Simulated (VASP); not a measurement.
# Cr (Fddd) in VASP: single point with PBE

Aim: the single point of Cr with PBE.

Program: VASP 6.6.1. These are calculated values, not measurements. Logs are shortened: lines on timing, memory, paths and dates and some standing lists are left out, and cuts for length are marked.

**1. The cell of the first run**

It takes space group Fddd (No. 70, orthorhombic). Conventional cell: a = 2.389 Å, b = 4.898 Å, c = 8.047 Å, α = 90.00°, β = 90.00°, γ = 90.00°. Within 3.2 Å of Cr (site symmetry 222) lie 14 Cr at 2.39 to 2.96 Å.

**2. Single point, PBE (11.77 Å³/atom)**

File INCAR:

```
  ALGO = Normal
  EDIFF = 1E-6
  ENCUT = 520
  GGA = PE
  ISIF = 2
  ISMEAR = -1
  LASPH = T
  LCHARG = F
  LREAL = F
  LWAVE = F
  NBANDS = 19
  NELM = 60
  PREC = Accurate
  SIGMA = 0.1
```

File KPOINTS:

```
k-points
0
Gamma
  17 17 9
```

File POSCAR:

```
Cr
1.0
   -1.7318078585      1.7317912427      1.1947175408
    1.7317912427     -1.7318078585      1.1947175408
    2.8449902739      2.8449902739     -1.1947479727
Cr
2
Direct
    0.9999949424      0.0000050576      1.0000000000
    0.7500050576      0.2499949424      0.5000000000
```

Potentials or basis: VASP PAW PBE potentials, release 64 (Cr_pv).

Command:

```bash
$ cat potpaw_PBE.64/Cr_pv/POTCAR > POTCAR
$ mpirun -np 1 vasp_std > vasp.out
```

OUTCAR:

```text
EDIFF = 1E-6
   ENCUT = 520
   GGA = PE
   ISIF = 2
   ISMEAR = -1
   LASPH = T
   LREAL = F
   NELM = 60
   PREC = Accurate

 ion  position               nearest neighbor table
   1  1.000  0.000  0.000-   2 2.43   2 2.43   2 2.43   2 2.43   2 2.96   2 2.96   2 2.96   2 2.96

   2  0.750  0.250  0.500-   1 2.43   1 2.43   1 2.43   1 2.43   1 2.96   1 2.96   1 2.96   1 2.96

  Warning from LATTYP: Got some problem with cell dimensions!
  Tried to take original basis but could not verify dimensions!
  LATTYP: Found a base centered monoclinic cell.
 ALAT       =     2.3894350817
 B/A-ratio  =     2.0499694095
 C/A-ratio  =     1.7564930158
 COS(beta)  =    -0.2846414419

  Lattice vectors:

 A1 = (   1.7318078585,  -1.7317912427,  -1.1947175408)
 A2 = (  -1.7317912427,   1.7318078585,  -1.1947175408)
 A3 = (   2.8449736581,   2.8449736581,   1.1946871089)

Analysis of symmetry for initial positions (statically):
=====================================================================
 Subroutine PRICEL returns:
 Original cell was already a primitive cell.

 Routine SETGRP: Setting up the symmetry group for a
 base centered monoclinic supercell.

 Subroutine GETGRP returns: Found  4 space group operations
 (whereof  2 operations were pure point group operations)
 out of a pool of  4 trial point group operations.

The static configuration has the point symmetry C_2 .
 The point group associated with its full space group is C_2h.

Analysis of symmetry for dynamics (positions and initial velocities):
=====================================================================
 Subroutine PRICEL returns:
 Original cell was already a primitive cell.

 Routine SETGRP: Setting up the symmetry group for a
 base centered monoclinic supercell.

 Subroutine GETGRP returns: Found  4 space group operations
 (whereof  2 operations were pure point group operations)
 out of a pool of  4 trial point group operations.

The dynamic configuration has the point symmetry C_2 .
 The point group associated with its full space group is C_2h.

 Subroutine INISYM returns: Found  4 space group operations
 (whereof  2 operations are pure point group operations),
 and found     1 'primitive' translations

----------------------------------------------------------------------------------------

                                     Primitive cell

  volume of cell :      23.5452

  direct lattice vectors                    reciprocal lattice vectors
    -1.731807859  1.731791243  1.194717541    -0.056482251  0.232234766  0.418510186
     1.731791243 -1.731807859  1.194717541     0.232234766 -0.056482251  0.418510186
     2.844990274  2.844990274 -1.194747973     0.175748038  0.175748038  0.000002444

  length of vectors
     2.724997132  2.724997132  4.197065884     0.481948137  0.481948137  0.248545260

  position of ions in fractional coordinates (direct lattice)
     0.999994942  0.000005058  0.000000000
     0.750005058  0.249994942  0.500000000

  ion indices of the primitive-cell ions
   primitive index   ion index
                 1           1
                 2           2

----------------------------------------------------------------------------------------

 KPOINTS: k-points

Automatic generation of k-mesh.
 Grid dimensions read from file:
 generate k-points for:   17   17    9

 Generating k-lattice:

  Cartesian coordinates                     Fractional coordinates (reciprocal lattice)
    -0.003322485  0.013660869  0.024618246     0.058823529 -0.000000000  0.000000000
     0.013660869 -0.003322485  0.024618246    -0.000000000  0.058823529  0.000000000
     0.019527560  0.019527560  0.000000272     0.000000000  0.000000000  0.111111111

  Length of vectors
     0.028349890  0.028349890  0.027616140

  Shift w.r.t. Gamma in fractional coordinates (k-lattice)
     0.000000000  0.000000000  0.000000000

 Subroutine IBZKPT returns following result:
 ===========================================

 Found    693 irreducible k-points:

 Following reciprocal coordinates:
            Coordinates               Weight
  0.000000  0.000000  0.000000      1.000000
  0.058824 -0.000000  0.000000      4.000000
  0.117647 -0.000000 -0.000000      4.000000
  0.176471 -0.000000  0.000000      4.000000
  0.235294 -0.000000 -0.000000      4.000000
  0.294118 -0.000000 -0.000000      4.000000
[... 16 lines left out ...]
 -0.176471  0.058824 -0.000000      4.000000
 -0.117647  0.058824  0.000000      4.000000
 [... further k-points ...]
   k-points           NKPTS =    693   k-points in BZ     NKDIM =    693   number of bands    NBANDS=     19
   number of dos      NEDOS =    301   number of ions     NIONS =      2
   total plane-waves  NPLWV =  12800
   dimension x,y,z NGX =    20 NGY =   20 NGZ =   32
   dimension x,y,z NGXF=    40 NGYF=   40 NGZF=   64
   ions per type =               2
   NGX,Y,Z   is equivalent  to a cutoff of  12.20, 12.20, 12.68 a.u.
   NGXF,Y,Z  is equivalent  to a cutoff of  24.40, 24.40, 25.35 a.u.
 SYSTEM =  unknown system
   PREC   = accura    normal or accurate (medium, high low for compatibility)
   ISTART =      0    job   : 0-new  1-cont  2-samecut
   ICHARG =      2    charge: 1-file 2-atom 10-const
   ISPIN  =      1    spin polarized calculation?
   LNONCOLLINEAR =      F non collinear calculations
   LSORBIT =      F    spin-orbit coupling
   LASPH  =      T    aspherical Exc in radial PAW
   ENCUT  =  520.0 eV  38.22 Ry    6.18 a.u.   5.07  5.07  7.80*2*pi/ulx,y,z
   NELM   =     60;   NELMIN=  2; NELMDL= -5     # of ELM steps
   EDIFF  = 0.1E-05   stopping-criterion for ELM
   LREAL  =      F    real-space projection
   EDIFFG = 0.1E-04   stopping-criterion for IOM
   NSW    =      0    number of steps for IOM
   IBRION =     -1    ionic relax: 0-MD 1-quasi-New 2-CG
   NFREE  =      0    steps in history (QN), initial steepest desc. (CG)
   ISIF   =      2    stress and relaxation
   ISYM   =      2    0-nonsym 1-usesym 2-fastsym
   POTIM  = 0.5000    time-step for ionic-motion
   TEBEG  =    0.0;   TEEND  =   0.0 temperature during run
   PSTRESS=    0.0 pullay stress
   NELECT =      24.0000    total number of electrons
   NUPDOWN=      -1.0000    fix difference up-down
   EMIN   =  10.00;   EMAX   =-10.00  energy-range for DOS
   EFERMI =   0.00;   METHOD = LEGACY
   ISMEAR =    -1;   SIGMA  =   0.10  broadening in eV -4-tet -1-fermi 0-gaus
   EFERMI_NEDOS =   21; number of points for ismear=-14 and -15
   IALGO  =     38    algorithm
   IMIX   =      4    mixing-type and parameters
     AMIX     =   0.40;   BMIX     =  1.00
     AMIX_MAG =   1.60;   BMIX_MAG =  1.00
  volume/ion in A,a.u.               =      11.77        79.45
  Fermi-wavevector in a.u.,A,eV,Ry     =   1.647572  3.113460 36.932935  2.714494
  Thomas-Fermi vector in A             =   2.737008
   LORBIT       =      0    0 simple, 1 ext, 2 COOP (PROOUT), +10 PAW based schemes
   GGA     = PE    functional components
   LHFCALC =     F    Hartree Fock is set to
   AEXX    =    0.0000 exact exchange contribution
   IVDW    =     0    specifies the selected vdW correction
   LEPSILON=     F    determine dielectric tensor
   LRPA    =     F    only Hartree local field effects (RPA)
 non-spin polarized calculation
  energy-cutoff  :      520.00
  volume of cell :       23.55
 maximum number of plane-waves:       653
   NGX = 11   NGY = 11   NGZ = 15

 number of electron      24.0000003 magnetization

 Free energy of the ion-electron system (eV)
  ---------------------------------------------------
  ext. energy  EPLUGINS =         0.00000000
  ---------------------------------------------------
  free energy    TOTEN  =       -18.67378072 eV

  energy without entropy =      -18.61416760  energy(sigma->0) =      -18.64397416

 E-fermi :  10.5615     XC(G=0): -13.5423

 val. band max:       10.5603453802   @ k =   0.4706   0.1176  -0.0000
 cond. band min:      10.5649190347   @ k =  -0.4706   0.0588   0.3333
 fundamental gap:      0.0045736545
 Fermi energy:        10.5615096644

 k-point     1 :       0.0000    0.0000    0.0000
  band No.  band energies     occupation
      1     -32.8742      2.00000
      2     -32.3035      2.00000
      3     -32.0468      2.00000
      4     -31.9470      2.00000
      5     -31.9422      2.00000
      6     -31.8736      2.00000
[... 11 lines left out ...]
     18      13.1978      0.00000
     19      17.9212      0.00000

 k-point     2 :       0.0588   -0.0000    0.0000
  band No.  band energies     occupation
      1     -32.8632      2.00000
      2     -32.3061      2.00000
      3     -32.0528      2.00000
      4     -31.9752      2.00000
      5     -31.9724      2.00000
      6     -31.8755      2.00000
[... 11 lines left out ...]
     18      13.4890      0.00000
     19      17.9204      0.00000

 k-point     3 :       0.1176   -0.0000   -0.0000
  band No.  band energies     occupation
      1     -32.8317      2.00000
      2     -32.3138      2.00000
      3     -32.0884      2.00000
      4     -32.0556      2.00000
      5     -32.0378      2.00000
      6     -31.8822      2.00000
[... 11 lines left out ...]
     18      14.4676      0.00000
     19      17.9195      0.00000

 k-point     4 :       0.1765   -0.0000    0.0000
  band No.  band energies     occupation
      1     -32.7847      2.00000
      2     -32.3298      2.00000
      3     -32.2046      2.00000
      4     -32.1733      2.00000
      5     -32.0698      2.00000
      6     -31.8936      2.00000
[... 407 lines left out ...]
     18      16.1728      0.00000
     19      17.9224      0.00000

 k-point    23 :      -0.1765    0.0588   -0.0000
  band No.  band energies     occupation
      1     -32.8065      2.00000
      2     -32.3427      2.00000
      3     -32.1356      2.00000
      4     -32.0647      2.00000
      5     -32.0401      2.00000
      6     -31.8940      2.00000
[... 11 lines left out ...]
     18      15.2536      0.00000
     19      17.9210      0.00000

 k-point    24 :      -0.1176    0.0588    0.0000
  band No.  band energies     occupation
      1     -32.8449      2.00000
      2     -32.3275      2.00000
      3     -32.0858      2.00000
      4     -31.9873      2.00000
      5     -31.9732      2.00000
      6     -31.8803      2.00000
[... 11 lines left out ...]
     18      14.3576      0.00000
     19      17.9197      0.00000

 [... further k-points ...]

------------------------ aborting loop because EDIFF is reached ----------------------------------------

  FORCE on cell =-STRESS in cart. coord.  units (eV):
  Direction    XX          YY          ZZ          XY          YZ          ZX
  --------------------------------------------------------------------------------------
  -------------------------------------------------------------------------------------
  Total       -0.0722928     -0.0722928     -0.0558333     -0.0103215      0.0003732      0.0003733
  in kB       -4.9193001     -4.9193001     -3.7992792     -0.7023427      0.0253978      0.0254000
  external PRESSURE =      -4.5459598 kB  Pullay stress =       0.0000000 kB

 VOLUME and BASIS-vectors are now :
 -----------------------------------------------------------------------------
  energy-cutoff  :      520.00
  volume of cell :       23.55
      direct lattice vectors                 reciprocal lattice vectors
    -1.731807859  1.731791243  1.194717541    -0.056482251  0.232234766  0.418510186
     1.731791243 -1.731807859  1.194717541     0.232234766 -0.056482251  0.418510186
     2.844990274  2.844990274 -1.194747973     0.175748038  0.175748038  0.000002444

 POSITION                                       TOTAL-FORCE (eV/Angst)
 -----------------------------------------------------------------------------------
     -1.73179      1.73177      1.19472         0.000203     -0.000203     -0.000000
      0.55657      2.28840      0.59734        -0.000203      0.000203      0.000000
 -----------------------------------------------------------------------------------
    total drift:                                0.000000      0.000000     -0.000000

  FREE ENERGIE OF THE ION-ELECTRON SYSTEM (eV)
  ---------------------------------------------------
  free  energy   TOTEN  =       -18.6737807211 eV

  energy  without entropy=      -18.6141676012  energy(sigma->0) =      -18.64397416
```

Wall time 10 min (1 thread of AMD EPYC, shared host); peak memory 0.31 GiB.

Results:

```yaml
Free_energy: -18.6738 eV
Pressure: -0.5 GPa
Band_gap_on_the_k_mesh: zero (bands 12 and 13 overlap by 0.78 eV)
```

Levels at points of the mesh, in eV from the Fermi level:
| k point | band 10 | band 11 | band 12 | band 13 | band 14 | band 15 |
| --- | --- | --- | --- | --- | --- | --- |
| (0.00, 0.00, 0.00) | -1.51 | -0.74 | 0.43 | 0.74 | 0.75 | 1.41 |

Caveat: the run has no spin polarisation.
